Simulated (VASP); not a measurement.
# YbAs4Pt (F-43m) in VASP: density of states with PBE

Aim: the density of states of YbAs4Pt with PBE.

All numbers are computed with VASP 6.6.1; they aren't measurements. Logs are shortened: lines on timing, memory, paths and dates and some standing lists are left out, and cuts for length are marked.

## (1) The cell of the first run

The structure is cubic, space group F-43m (No. 216). Conventional cell: a = 7.585 Å, b = 7.585 Å, c = 7.585 Å, α = 90.00°, β = 90.00°, γ = 90.00°. Within 3.5 Å of As (site symmetry 3m) lie 6 As at 2.66 to 2.70 Å and 3 Pt at 3.14 Å and 3 Yb at 3.15 Å. Pt (site symmetry -43m) has 12 As at 3.14 Å and 4 Yb at 3.28 Å within 4.1 Å. Yb (site symmetry -43m) has 12 As at 3.15 Å and 4 Pt at 3.28 Å within 4.1 Å.

## (2) Density of states, PBE

The input, POSCAR:

```
YbAs4Pt
1.0
    0.0000000000      3.7924420000      3.7924420000
    3.7924420000      0.0000000000      3.7924420000
    3.7924420000      3.7924420000      0.0000000000
As Pt Yb
4 1 1
Direct
    0.3741300000      0.3741300000      0.3741300000
    0.8776100000      0.3741300000      0.3741300000
    0.3741300000      0.3741300000      0.8776100000
    0.3741300000      0.8776100000      0.3741300000
    0.0000000000      0.0000000000      0.0000000000
    0.7500000000      0.7500000000      0.7500000000
```

The input, INCAR.step1:

```
SYSTEM = YbAs4Pt
  ALGO = Normal
  EDIFF = 1E-7
  ENCUT = 520
  GGA = PE
  ISIF = 2
  ISMEAR = -1
  LASPH = .True.
  LCHARG = .True.
  LMAXMIX = 6
  LREAL = .False.
  LWAVE = .False.
  NBANDS = 36
  NELM = 60
  PREC = Accurate
  SIGMA = 0.1
```

The input, KPOINTS.step1:

```
k-points
0
Gamma
  6 6 6
  0 0 0
```

The input, INCAR.step2:

```
SYSTEM = YbAs4Pt
  ALGO = Normal
  EDIFF = 1E-7
  ENCUT = 520
  GGA = PE
  ICHARG = 11
  ISIF = 2
  ISMEAR = -5
  LASPH = .True.
  LCHARG = .False.
  LMAXMIX = 6
  LORBIT = 11
  LREAL = .False.
  LWAVE = .False.
  NBANDS = 36
  NEDOS = 1001
  NELM = 60
  PREC = Accurate
  SIGMA = 0.1
```

The input, KPOINTS.step2:

```
k-points
0
Gamma
  9 9 9
  0 0 0
```

Potentials or basis: VASP PAW PBE potentials, release 64 (As, Pt, Yb).

On the command line:

```console
$ cat potpaw_PBE.64/As/POTCAR potpaw_PBE.64/Pt/POTCAR potpaw_PBE.64/Yb/POTCAR > POTCAR
$ cp INCAR.step1 INCAR
$ cp KPOINTS.step1 KPOINTS
$ mpirun -np 1 vasp_std > vasp.out
$ cp INCAR.step2 INCAR
$ cp KPOINTS.step2 KPOINTS
$ mpirun -np 1 vasp_std > vasp.out
```

OUTCAR:

```text
SYSTEM = YbAs4Pt
   EDIFF = 1E-7
   ENCUT = 520
   GGA = PE
   ICHARG = 11
   ISIF = 2
   ISMEAR = -5
   LASPH = .True.
   LORBIT = 11
   LREAL = .False.
   NELM = 60
   PREC = Accurate

 ion  position               nearest neighbor table
   1  0.374  0.374  0.374-   2 2.66   3 2.66   4 2.66   2 2.70   4 2.70   3 2.70   5 3.14   5 3.14
                             5 3.14   6 3.15   6 3.15   6 3.15
   2  0.878  0.374  0.374-   1 2.66   3 2.66   4 2.66   4 2.70   3 2.70   1 2.70   5 3.14   5 3.14
                             5 3.14   6 3.15   6 3.15   6 3.15
   3  0.374  0.374  0.878-   1 2.66   2 2.66   4 2.66   4 2.70   2 2.70   1 2.70   5 3.14   5 3.14
                             5 3.14   6 3.15   6 3.15   6 3.15
   4  0.374  0.878  0.374-   1 2.66   2 2.66   3 2.66   2 2.70   3 2.70   1 2.70   5 3.14   5 3.14
                             5 3.14   6 3.15   6 3.15   6 3.15
   5  0.000  0.000  0.000-   1 3.14   3 3.14   1 3.14   3 3.14   2 3.14   4 3.14   2 3.14   2 3.14
                             3 3.14   4 3.14   1 3.14   4 3.14   6 3.28   6 3.28   6 3.28   6 3.28
   6  0.750  0.750  0.750-   1 3.15   3 3.15   4 3.15   1 3.15   2 3.15   3 3.15   1 3.15   2 3.15
                             4 3.15   2 3.15   3 3.15   4 3.15   5 3.28   5 3.28   5 3.28   5 3.28

  LATTYP: Found a face centered cubic cell.
 ALAT       =     7.5848840000

  Lattice vectors:

 A1 = (   0.0000000000,   3.7924420000,   3.7924420000)
 A2 = (   3.7924420000,   0.0000000000,   3.7924420000)
 A3 = (   3.7924420000,   3.7924420000,   0.0000000000)

Analysis of symmetry for initial positions (statically):
=====================================================================
 Subroutine PRICEL returns:
 Original cell was already a primitive cell.

 Routine SETGRP: Setting up the symmetry group for a
 face centered cubic supercell.

 Subroutine GETGRP returns: Found 24 space group operations
 (whereof 24 operations were pure point group operations)
 out of a pool of 48 trial point group operations.

The static configuration has the point symmetry T_d .

Analysis of symmetry for dynamics (positions and initial velocities):
=====================================================================
 Subroutine PRICEL returns:
 Original cell was already a primitive cell.

 Routine SETGRP: Setting up the symmetry group for a
 face centered cubic supercell.

 Subroutine GETGRP returns: Found 24 space group operations
 (whereof 24 operations were pure point group operations)
 out of a pool of 48 trial point group operations.

The dynamic configuration has the point symmetry T_d .

 Subroutine INISYM returns: Found 24 space group operations
 (whereof 24 operations are pure point group operations),
 and found     1 'primitive' translations

----------------------------------------------------------------------------------------

                                     Primitive cell

  volume of cell :     109.0905

  direct lattice vectors                    reciprocal lattice vectors
     0.000000000  3.792442000  3.792442000    -0.131841173  0.131841173  0.131841173
     3.792442000  0.000000000  3.792442000     0.131841173 -0.131841173  0.131841173
     3.792442000  3.792442000  0.000000000     0.131841173  0.131841173 -0.131841173

  length of vectors
     5.363322911  5.363322911  5.363322911     0.228355609  0.228355609  0.228355609

  position of ions in fractional coordinates (direct lattice)
     0.374130000  0.374130000  0.374130000
     0.877610000  0.374130000  0.374130000
     0.374130000  0.374130000  0.877610000
     0.374130000  0.877610000  0.374130000
     0.000000000  0.000000000  0.000000000
     0.750000000  0.750000000  0.750000000

  ion indices of the primitive-cell ions
   primitive index   ion index
                 1           1
                 2           2
                 3           3
                 4           4
                 5           5
                 6           6

----------------------------------------------------------------------------------------

 KPOINTS: k-points

Automatic generation of k-mesh.
 Grid dimensions read from file:
 generate k-points for:    9    9    9

 Generating k-lattice:

  Cartesian coordinates                     Fractional coordinates (reciprocal lattice)
    -0.014649019  0.014649019  0.014649019     0.111111111  0.000000000  0.000000000
     0.014649019 -0.014649019  0.014649019     0.000000000  0.111111111  0.000000000
     0.014649019  0.014649019 -0.014649019     0.000000000  0.000000000  0.111111111

  Length of vectors
     0.025372845  0.025372845  0.025372845

  Shift w.r.t. Gamma in fractional coordinates (k-lattice)
     0.000000000  0.000000000  0.000000000

 TETIRR: Found    115 inequivalent tetrahedra from     4374

 Subroutine IBZKPT returns following result:
 ===========================================

 Found     35 irreducible k-points:

 Following reciprocal coordinates:
            Coordinates               Weight
  0.000000  0.000000  0.000000      1.000000
  0.111111  0.000000  0.000000      8.000000
  0.222222  0.000000  0.000000      8.000000
  0.333333  0.000000  0.000000      8.000000
  0.444444  0.000000  0.000000      8.000000
  0.111111  0.111111  0.000000      6.000000
[... 16 lines left out ...]
 -0.333333  0.333333  0.000000     12.000000
  0.444444  0.444444  0.000000      6.000000
 [... further k-points ...]
   k-points           NKPTS =     35   k-points in BZ     NKDIM =     35   number of bands    NBANDS=     36
   number of dos      NEDOS =   1001   number of ions     NIONS =      6
   total plane-waves  NPLWV =  64000
   dimension x,y,z NGX =    40 NGY =   40 NGZ =   40
   dimension x,y,z NGXF=    80 NGYF=   80 NGZF=   80
   ions per type =               4   1   1
   NGX,Y,Z   is equivalent  to a cutoff of  12.40, 12.40, 12.40 a.u.
   NGXF,Y,Z  is equivalent  to a cutoff of  24.80, 24.80, 24.80 a.u.
 SYSTEM =  YbAs4Pt
   PREC   = accura    normal or accurate (medium, high low for compatibility)
   ISTART =      0    job   : 0-new  1-cont  2-samecut
   ICHARG =     11    charge: 1-file 2-atom 10-const
   ISPIN  =      1    spin polarized calculation?
   LNONCOLLINEAR =      F non collinear calculations
   LSORBIT =      F    spin-orbit coupling
   LASPH  =      T    aspherical Exc in radial PAW
   ENCUT  =  520.0 eV  38.22 Ry    6.18 a.u.   9.97  9.97  9.97*2*pi/ulx,y,z
   NELM   =     60;   NELMIN=  2; NELMDL=  0     # of ELM steps
   EDIFF  = 0.1E-06   stopping-criterion for ELM
   LREAL  =      F    real-space projection
   EDIFFG = 0.1E-05   stopping-criterion for IOM
   NSW    =      0    number of steps for IOM
   IBRION =     -1    ionic relax: 0-MD 1-quasi-New 2-CG
   NFREE  =      0    steps in history (QN), initial steepest desc. (CG)
   ISIF   =      2    stress and relaxation
   ISYM   =      2    0-nonsym 1-usesym 2-fastsym
   POTIM  = 0.5000    time-step for ionic-motion
   TEBEG  =    0.0;   TEEND  =   0.0 temperature during run
   PSTRESS=    0.0 pullay stress
   NELECT =      54.0000    total number of electrons
   NUPDOWN=      -1.0000    fix difference up-down
   EMIN   =  10.00;   EMAX   =-10.00  energy-range for DOS
   EFERMI =   0.00;   METHOD = LEGACY
   ISMEAR =    -5;   SIGMA  =   0.10  broadening in eV -4-tet -1-fermi 0-gaus
   EFERMI_NEDOS =   21; number of points for ismear=-14 and -15
   IALGO  =     38    algorithm
   IMIX   =      4    mixing-type and parameters
     AMIX     =   0.40;   BMIX     =  1.00
     AMIX_MAG =   1.60;   BMIX_MAG =  1.00
  volume/ion in A,a.u.               =      18.18       122.70
  Fermi-wavevector in a.u.,A,eV,Ry     =   1.295022  2.447237 22.818085  1.677082
  Thomas-Fermi vector in A             =   2.426568
   LORBIT       =     11    0 simple, 1 ext, 2 COOP (PROOUT), +10 PAW based schemes
   GGA     = PE    functional components
   LHFCALC =     F    Hartree Fock is set to
   AEXX    =    0.0000 exact exchange contribution
   IVDW    =     0    specifies the selected vdW correction
   LEPSILON=     F    determine dielectric tensor
   LRPA    =     F    only Hartree local field effects (RPA)
 non-spin polarized calculation
 Fermi weights with tetrahedron method with Bloechl corrections
  energy-cutoff  :      520.00
  volume of cell :      109.09
 maximum number of plane-waves:      2957

 number of electron      53.9999988 magnetization

 Free energy of the ion-electron system (eV)
  ---------------------------------------------------
  ext. energy  EPLUGINS =         0.00000000
  ---------------------------------------------------
  free energy    TOTEN  =       -28.07691771 eV

  energy without entropy =      -28.07691771  energy(sigma->0) =      -28.07691771

 E-fermi :   6.9879     XC(G=0): -11.4843

 val. band max:        6.9780529719   @ k =   0.3333   0.2222   0.0000
 cond. band min:       6.8156410073   @ k =   0.4444   0.2222   0.0000
 fundamental gap:     -0.1624119646
 Fermi energy:         6.9878982686

 k-point     1 :       0.0000    0.0000    0.0000
  band No.  band energies     occupation
      1     -44.6249      2.00000
      2     -16.9487      2.00000
      3     -16.9487      2.00000
      4     -16.9487      2.00000
      5      -8.4874      2.00000
      6      -2.5284      2.00000
[... 28 lines left out ...]
     35      12.1506      0.00000
     36      12.1812      0.00000

 k-point     2 :       0.1111    0.0000    0.0000
  band No.  band energies     occupation
      1     -44.6249      2.00000
      2     -16.9511      2.00000
      3     -16.9489      2.00000
      4     -16.9489      2.00000
      5      -8.4076      2.00000
      6      -3.1876      2.00000
[... 28 lines left out ...]
     35      12.2148      0.00000
     36      12.2885      0.00000

 k-point     3 :       0.2222    0.0000    0.0000
  band No.  band energies     occupation
      1     -44.6249      2.00000
      2     -16.9571      2.00000
      3     -16.9495      2.00000
      4     -16.9495      2.00000
      5      -8.1784      2.00000
      6      -4.1455      2.00000
[... 28 lines left out ...]
     35      12.0395      0.00000
     36      12.0510      0.00000

 k-point     4 :       0.3333    0.0000    0.0000
  band No.  band energies     occupation
      1     -44.6248      2.00000
      2     -16.9640      2.00000
      3     -16.9501      2.00000
      4     -16.9501      2.00000
      5      -7.8405      2.00000
      6      -5.0006      2.00000
[... 28 lines left out ...]
     35      12.0820      0.00000
     36      12.0850      0.00000

 k-point     5 :       0.4444    0.0000    0.0000
  band No.  band energies     occupation
      1     -44.6248      2.00000
      2     -16.9684      2.00000
      3     -16.9505      2.00000
      4     -16.9505      2.00000
      5      -7.5219      2.00000
      6      -5.5823      2.00000
[... 655 lines left out ...]
 k-point    22 :      -0.4444    0.3333    0.0000
  band No.  band energies     occupation
      1     -44.6248      2.00000
      2     -16.9651      2.00000
      3     -16.9573      2.00000
      4     -16.9534      2.00000
      5      -6.9731      2.00000
      6      -6.1931      2.00000
[... 28 lines left out ...]
     35      11.7557      0.00000
     36      12.1979      0.00000

 k-point    23 :      -0.3333    0.3333    0.0000
  band No.  band energies     occupation
      1     -44.6248      2.00000
      2     -16.9637      2.00000
      3     -16.9592      2.00000
      4     -16.9523      2.00000
      5      -7.0575      2.00000
      6      -6.0729      2.00000
[... 28 lines left out ...]
     35      11.6804      0.00000
     36      11.8827      0.00000

 k-point    24 :       0.4444    0.4444    0.0000
  band No.  band energies     occupation
      1     -44.6248      2.00000
      2     -16.9667      2.00000
      3     -16.9545      2.00000
      4     -16.9545      2.00000
      5      -6.9906      2.00000
      6      -6.2172      2.00000
[... 28 lines left out ...]
     35      12.2386      0.00000
     36      12.6071      0.00000

 [... further k-points ...]
[... 5 lines left out ...]
  --------------------------------------------------------------------------------------
  -------------------------------------------------------------------------------------
  Total       -4.1974553     -4.1974553     -4.1974553     -0.0000000      0.0000000      0.0000000
  in kB      -61.6466984    -61.6466984    -61.6466984     -0.0000000      0.0000000      0.0000000
  external PRESSURE =     -61.6466984 kB  Pullay stress =       0.0000000 kB

 VOLUME and BASIS-vectors are now :
 -----------------------------------------------------------------------------
  energy-cutoff  :      520.00
  volume of cell :      109.09
      direct lattice vectors                 reciprocal lattice vectors
     0.000000000  3.792442000  3.792442000    -0.131841173  0.131841173  0.131841173
     3.792442000  0.000000000  3.792442000     0.131841173 -0.131841173  0.131841173
     3.792442000  3.792442000  0.000000000     0.131841173  0.131841173 -0.131841173

 POSITION                                       TOTAL-FORCE (eV/Angst)
 -----------------------------------------------------------------------------------
      2.83773      2.83773      2.83773         0.002623      0.002623      0.002623
      2.83773      4.74715      4.74715         0.002623     -0.002623     -0.002623
      4.74715      4.74715      2.83773        -0.002623     -0.002623      0.002623
      4.74715      2.83773      4.74715        -0.002623      0.002623     -0.002623
      0.00000      0.00000      0.00000        -0.000000     -0.000000      0.000000
      5.68866      5.68866      5.68866        -0.000000     -0.000000      0.000000
 -----------------------------------------------------------------------------------
    total drift:                                0.000000      0.000000     -0.000000

  FREE ENERGIE OF THE ION-ELECTRON SYSTEM (eV)
  ---------------------------------------------------
  free  energy   TOTEN  =       -28.0769177113 eV

  energy  without entropy=      -28.0769177113  energy(sigma->0) =      -28.07691771

 total charge

# of ion       s       p       d       f       tot
--------------------------------------------------
    1        1.330   1.321   0.080   0.000   2.731
    2        1.330   1.321   0.080   0.000   2.731
    3        1.330   1.321   0.080   0.000   2.731
    4        1.330   1.321   0.080   0.000   2.731
    5        0.622   0.231   8.180   0.000   9.033
    6        2.117   6.018   0.445  13.580  22.159
--------------------------------------------------
tot          8.060  11.531   8.946  13.580  42.117
```

Run time: 3.8 min. Hardware: 1 thread of Intel Xeon Platinum 8488C (Sapphire Rapids), shared host; peak memory 0.33 GiB.

What came out:

| Item | Value |
| --- | --- |
| Valence electrons inside the program's atomic spheres | As 2.73; Pt 9.03; Yb 22.16 |

Caveat: spin-orbit coupling is left out, which moves the levels of the heavy elements; without U or exact exchange the f levels are misplaced, which can close gaps and shift moments and volumes; tetrahedron occupations give inexact forces and stress in metals.
